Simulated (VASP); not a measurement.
# AsSe2 (C222) in VASP: notebook

AsSe2 is run at these levels: PBE; tasks: single point, relaxation of cell and atoms.

Everything below comes from runs of VASP 6.6.1. Logs are shortened: lines on timing, memory, paths and dates and some standing lists are left out, and cuts for length are marked.

## Step 1: The cell of the first run

Symmetry: C222, No. 21, orthorhombic system. Conventional cell: a = 4.297 Å, b = 5.923 Å, c = 5.943 Å, α = 90.00°, β = 90.00°, γ = 90.00°. As (site symmetry 222) has 4 Se at 2.41 Å within 3.2 Å. Within 3.2 Å of Se (site symmetry 2) lie 2 As at 2.41 Å.

The cell was built from a structure type or drawn by symmetry, and may not be a known phase.

## Step 2: Single point, PBE

Input file INCAR:

```
SYSTEM = AsSe2
PREC = Accurate ; ENCUT = 520
EDIFF = 1E-6 ; ISMEAR = 0
SIGMA = 0.1 ; LREAL = .False.
LASPH = .True. ; NELM = 100
ALGO = Normal ; ISIF = 2
LWAVE = .False. ; LCHARG = .False.
GGA = PE ; NBANDS = 16
```

Input file KPOINTS:

```
Automatic mesh
0
Gamma
  6 6 4
  0 0 0
```

Input file POSCAR:

```
AsSe2
1.0
    2.1486386900     -2.9616068600      0.0000000000
    2.1486386900      2.9616068600      0.0000000000
    0.0000000000      0.0000000000      5.9427347200
As Se
1 2
Direct
    0.0000000000      0.0000000000      0.0000000000
    0.0000000000      0.5000000000      0.2645697600
    0.5000000000      0.0000000000      0.7354302400
```

Potentials or basis: VASP PAW PBE potentials, release 64 (As, Se).

Launch:

```console
> cat potpaw_PBE.64/As/POTCAR potpaw_PBE.64/Se/POTCAR > POTCAR
> mpirun -np 1 vasp_std > vasp.out
```

OUTCAR:

```text
SYSTEM = AsSe2
   PREC = Accurate
   ENCUT = 520
   EDIFF = 1E-6
   ISMEAR = 0
   LREAL = .False.
   LASPH = .True.
   NELM = 100
   ISIF = 2
   GGA = PE

 ion  position               nearest neighbor table
   1  0.000  0.000  0.000-   2 2.41   3 2.41   2 2.41   3 2.41
   2  0.000  0.500  0.265-   1 2.41   1 2.41
   3  0.500  0.000  0.735-   1 2.41   1 2.41

  LATTYP: Found a base centered orthorhombic cell.
 ALAT       =     4.2972773800
 B/A-ratio  =     1.3783642982
 C/A-ratio  =     1.3829069419

  Lattice vectors:

 A1 = (   2.1486386900,  -2.9616068600,   0.0000000000)
 A2 = (   2.1486386900,   2.9616068600,   0.0000000000)
 A3 = (   0.0000000000,   0.0000000000,   5.9427347200)

Analysis of symmetry for initial positions (statically):
=====================================================================
 Subroutine PRICEL returns:
 Original cell was already a primitive cell.

 Routine SETGRP: Setting up the symmetry group for a
 base centered orthorhombic supercell.

 Subroutine GETGRP returns: Found  4 space group operations
 (whereof  4 operations were pure point group operations)
 out of a pool of  8 trial point group operations.

The static configuration has the point symmetry D_2 .

Analysis of symmetry for dynamics (positions and initial velocities):
=====================================================================
 Subroutine PRICEL returns:
 Original cell was already a primitive cell.

 Routine SETGRP: Setting up the symmetry group for a
 base centered orthorhombic supercell.

 Subroutine GETGRP returns: Found  4 space group operations
 (whereof  4 operations were pure point group operations)
 out of a pool of  8 trial point group operations.

The dynamic configuration has the point symmetry D_2 .

 Subroutine INISYM returns: Found  4 space group operations
 (whereof  4 operations are pure point group operations),
 and found     1 'primitive' translations

----------------------------------------------------------------------------------------

                                     Primitive cell

  volume of cell :      75.6323

  direct lattice vectors                    reciprocal lattice vectors
     2.148638690 -2.961606860  0.000000000     0.232705481 -0.168827270  0.000000000
     2.148638690  2.961606860  0.000000000     0.232705481  0.168827270  0.000000000
     0.000000000  0.000000000  5.942734720     0.000000000  0.000000000  0.168272697

  length of vectors
     3.658929271  3.658929271  5.942734720     0.287496935  0.287496935  0.168272697

  position of ions in fractional coordinates (direct lattice)
     0.000000000  0.000000000  0.000000000
     0.000000000  0.500000000  0.264569760
     0.500000000  0.000000000  0.735430240

  ion indices of the primitive-cell ions
   primitive index   ion index
                 1           1
                 2           2
                 3           3

----------------------------------------------------------------------------------------

 KPOINTS: Automatic mesh

Automatic generation of k-mesh.
 Grid dimensions read from file:
 generate k-points for:    6    6    4

 Generating k-lattice:

  Cartesian coordinates                     Fractional coordinates (reciprocal lattice)
     0.038784247 -0.028137878  0.000000000     0.166666667  0.000000000  0.000000000
     0.038784247  0.028137878  0.000000000     0.000000000  0.166666667  0.000000000
     0.000000000  0.000000000  0.042068174     0.000000000  0.000000000  0.250000000

  Length of vectors
     0.047916156  0.047916156  0.042068174

  Shift w.r.t. Gamma in fractional coordinates (k-lattice)
     0.000000000  0.000000000  0.000000000

 Subroutine IBZKPT returns following result:
 ===========================================

 Found     39 irreducible k-points:

 Following reciprocal coordinates:
            Coordinates               Weight
  0.000000  0.000000  0.000000      1.000000
  0.166667  0.000000  0.000000      4.000000
  0.333333  0.000000  0.000000      4.000000
  0.500000  0.000000  0.000000      2.000000
  0.166667  0.166667  0.000000      2.000000
  0.333333  0.166667  0.000000      4.000000
[... 16 lines left out ...]
  0.333333  0.333333  0.250000      4.000000
  0.500000  0.333333  0.250000      8.000000
 [... further k-points ...]
   k-points           NKPTS =     39   k-points in BZ     NKDIM =     39   number of bands    NBANDS=     16
   number of dos      NEDOS =    301   number of ions     NIONS =      3
   total plane-waves  NPLWV =  37632
   dimension x,y,z NGX =    28 NGY =   28 NGZ =   48
   dimension x,y,z NGXF=    56 NGYF=   56 NGZF=   96
   ions per type =               1   2
   NGX,Y,Z   is equivalent  to a cutoff of  12.72, 12.72, 13.43 a.u.
   NGXF,Y,Z  is equivalent  to a cutoff of  25.44, 25.44, 26.86 a.u.
 SYSTEM =  AsSe2
   PREC   = accura    normal or accurate (medium, high low for compatibility)
   ISTART =      0    job   : 0-new  1-cont  2-samecut
   ICHARG =      2    charge: 1-file 2-atom 10-const
   ISPIN  =      1    spin polarized calculation?
   LNONCOLLINEAR =      F non collinear calculations
   LSORBIT =      F    spin-orbit coupling
   LASPH  =      T    aspherical Exc in radial PAW
   ENCUT  =  520.0 eV  38.22 Ry    6.18 a.u.   6.80  6.80 11.05*2*pi/ulx,y,z
   NELM   =    100;   NELMIN=  2; NELMDL= -5     # of ELM steps
   EDIFF  = 0.1E-05   stopping-criterion for ELM
   LREAL  =      F    real-space projection
   EDIFFG = 0.1E-04   stopping-criterion for IOM
   NSW    =      0    number of steps for IOM
   IBRION =     -1    ionic relax: 0-MD 1-quasi-New 2-CG
   NFREE  =      0    steps in history (QN), initial steepest desc. (CG)
   ISIF   =      2    stress and relaxation
   ISYM   =      2    0-nonsym 1-usesym 2-fastsym
   POTIM  = 0.5000    time-step for ionic-motion
   TEBEG  =    0.0;   TEEND  =   0.0 temperature during run
   PSTRESS=    0.0 pullay stress
   NELECT =      17.0000    total number of electrons
   NUPDOWN=      -1.0000    fix difference up-down
   EMIN   =  10.00;   EMAX   =-10.00  energy-range for DOS
   EFERMI =   0.00;   METHOD = LEGACY
   ISMEAR =     0;   SIGMA  =   0.10  broadening in eV -4-tet -1-fermi 0-gaus
   EFERMI_NEDOS =   21; number of points for ismear=-14 and -15
   IALGO  =     38    algorithm
   IMIX   =      4    mixing-type and parameters
     AMIX     =   0.40;   BMIX     =  1.00
     AMIX_MAG =   1.60;   BMIX_MAG =  1.00
  volume/ion in A,a.u.               =      25.21       170.13
  Fermi-wavevector in a.u.,A,eV,Ry     =   0.995380  1.880995 13.480389  0.990781
  Thomas-Fermi vector in A             =   2.127396
   LORBIT       =      0    0 simple, 1 ext, 2 COOP (PROOUT), +10 PAW based schemes
   GGA     = PE    functional components
   LHFCALC =     F    Hartree Fock is set to
   AEXX    =    0.0000 exact exchange contribution
   IVDW    =     0    specifies the selected vdW correction
   LEPSILON=     F    determine dielectric tensor
   LRPA    =     F    only Hartree local field effects (RPA)
 non-spin polarized calculation
 Gauss-broadening in eV      SIGMA  =   0.10
  energy-cutoff  :      520.00
  volume of cell :       75.63
 maximum number of plane-waves:      2064
   NGX = 13   NGY = 13   NGZ = 23

 number of electron      16.9999997 magnetization

 Free energy of the ion-electron system (eV)
  ---------------------------------------------------
  ext. energy  EPLUGINS =         0.00000000
  ---------------------------------------------------
  free energy    TOTEN  =       -11.04444617 eV

  energy without entropy =      -11.03892416  energy(sigma->0) =      -11.04168516

 E-fermi :   3.8032     XC(G=0):  -9.1889

 val. band max:        3.7352184597   @ k =   0.5000   0.0000   0.0000
 cond. band min:       3.8611437782   @ k =   0.5000   0.5000   0.5000
 fundamental gap:      0.1259253185
 Fermi energy:         3.8032380972

 k-point     1 :       0.0000    0.0000    0.0000
  band No.  band energies     occupation
      1     -12.2858      2.00000
      2      -9.7992      2.00000
      3      -5.6100      2.00000
      4      -0.4051      2.00000
      5       0.2151      2.00000
      6       1.5666      2.00000
[... 8 lines left out ...]
     15      11.1278      0.00000
     16      12.0742      0.00000

 k-point     2 :       0.1667    0.0000    0.0000
  band No.  band energies     occupation
      1     -12.0597      2.00000
      2      -9.7234      2.00000
      3      -5.7168      2.00000
      4      -1.3796      2.00000
      5      -0.0455      2.00000
      6       1.1330      2.00000
[... 8 lines left out ...]
     15      11.5932      0.00000
     16      12.0438      0.00000

 k-point     3 :       0.3333    0.0000    0.0000
  band No.  band energies     occupation
      1     -11.4767      2.00000
      2      -9.6347      2.00000
      3      -6.2369      2.00000
      4      -2.0665      2.00000
      5      -0.2994      2.00000
      6      -0.0654      2.00000
[... 8 lines left out ...]
     15      11.9394      0.00000
     16      12.0735      0.00000

 k-point     4 :       0.5000    0.0000    0.0000
  band No.  band energies     occupation
      1     -11.0422      2.00000
      2      -9.7002      2.00000
      3      -6.6361      2.00000
      4      -1.5489      2.00000
      5      -1.4143      2.00000
      6      -0.3094      2.00000
[... 8 lines left out ...]
     15      12.2614      0.00000
     16      13.3210      0.00000
[... 324 lines left out ...]
 k-point    22 :      -0.1667    0.1667    0.2500
  band No.  band energies     occupation
      1     -11.8520      2.00000
      2      -9.8334      2.00000
      3      -5.6047      2.00000
      4      -1.2373      2.00000
      5      -0.7523      2.00000
      6       0.4725      2.00000
[... 8 lines left out ...]
     15      10.7604      0.00000
     16      11.7292      0.00000

 k-point    23 :       0.3333    0.3333    0.2500
  band No.  band energies     occupation
      1     -10.3590      2.00000
      2      -9.6510      2.00000
      3      -7.1709      2.00000
      4      -2.5830      2.00000
      5      -1.2702      2.00000
      6      -0.7855      2.00000
[... 8 lines left out ...]
     15      12.0535      0.00000
     16      13.1807      0.00000

 k-point    24 :       0.5000    0.3333    0.2500
  band No.  band energies     occupation
      1     -10.1922      2.00000
      2      -9.3982      2.00000
      3      -7.6637      2.00000
      4      -2.4480      2.00000
      5      -1.3722      2.00000
      6      -0.4340      2.00000
[... 8 lines left out ...]
     15      12.0661      0.00000
     16      12.7971      0.00000

 [... further k-points ...]

------------------------ aborting loop because EDIFF is reached ----------------------------------------

  FORCE on cell =-STRESS in cart. coord.  units (eV):
  Direction    XX          YY          ZZ          XY          YZ          ZX
  --------------------------------------------------------------------------------------
  -------------------------------------------------------------------------------------
  Total        2.5892253      3.0331930      3.3157249      0.0000000      0.0000000      0.0000000
  in kB       54.8495784     64.2544920     70.2395836      0.0000000      0.0000000      0.0000000
  external PRESSURE =      63.1145513 kB  Pullay stress =       0.0000000 kB

 VOLUME and BASIS-vectors are now :
 -----------------------------------------------------------------------------
  energy-cutoff  :      520.00
  volume of cell :       75.63
      direct lattice vectors                 reciprocal lattice vectors
     2.148638690 -2.961606860  0.000000000     0.232705481 -0.168827270  0.000000000
     2.148638690  2.961606860  0.000000000     0.232705481  0.168827270  0.000000000
     0.000000000  0.000000000  5.942734720     0.000000000  0.000000000  0.168272697

 POSITION                                       TOTAL-FORCE (eV/Angst)
 -----------------------------------------------------------------------------------
      0.00000      0.00000      0.00000         0.000000     -0.000000     -0.000000
      1.07432      1.48080      1.57227         0.000000     -0.000000      0.927164
      1.07432     -1.48080      4.37047         0.000000      0.000000     -0.927164
 -----------------------------------------------------------------------------------
    total drift:                                0.000000     -0.000000      0.000000

  FREE ENERGIE OF THE ION-ELECTRON SYSTEM (eV)
  ---------------------------------------------------
  free  energy   TOTEN  =       -11.0444461708 eV

  energy  without entropy=      -11.0389241592  energy(sigma->0) =      -11.04168516
```

It took 17 s on 1 thread of Intel Xeon 6975P-C (Granite Rapids), shared host; peak memory 0.2 GiB.

Results:

```
Free energy            : -11.0444 eV
Pressure               : 6.3 GPa
Largest force          : 0.927 eV/Å
Band gap on the k mesh : zero (an odd number of electrons rules out a gap without spin polarisation)
```

Forces on the atoms (eV/Å):
```
As   0.000  0.000  0.000
Se   0.000  0.000  0.927
Se   0.000  0.000 -0.927
```

Levels at points of the mesh, in eV from the Fermi level:
```csv
k point,band 5,band 6,band 7,band 8,band 9,band 10,band 11,band 12
"(0.00, 0.00, 0.00)",-3.59,-2.24,-1.40,-0.93,-0.69,0.68,2.76,2.93
"(0.50, 0.00, 0.00)",-5.22,-4.11,-3.36,-1.17,-0.07,1.70,2.36,4.34
"(0.50, 0.50, 0.00)",-5.28,-3.54,-3.48,-1.77,-1.39,0.73,1.81,4.82
"(0.00, 0.00, 0.50)",-4.08,-3.56,-1.32,-0.86,0.23,0.32,2.82,3.54
"(0.50, 0.00, 0.50)",-4.26,-3.97,-2.00,-1.83,-0.22,1.21,2.22,2.57
"(0.50, 0.50, 0.50)",-4.64,-4.38,-2.93,-2.65,0.06,0.97,3.30,3.55
```

Caveat: the cell stands under pressure.

(Part 1 of 2 ends here.)
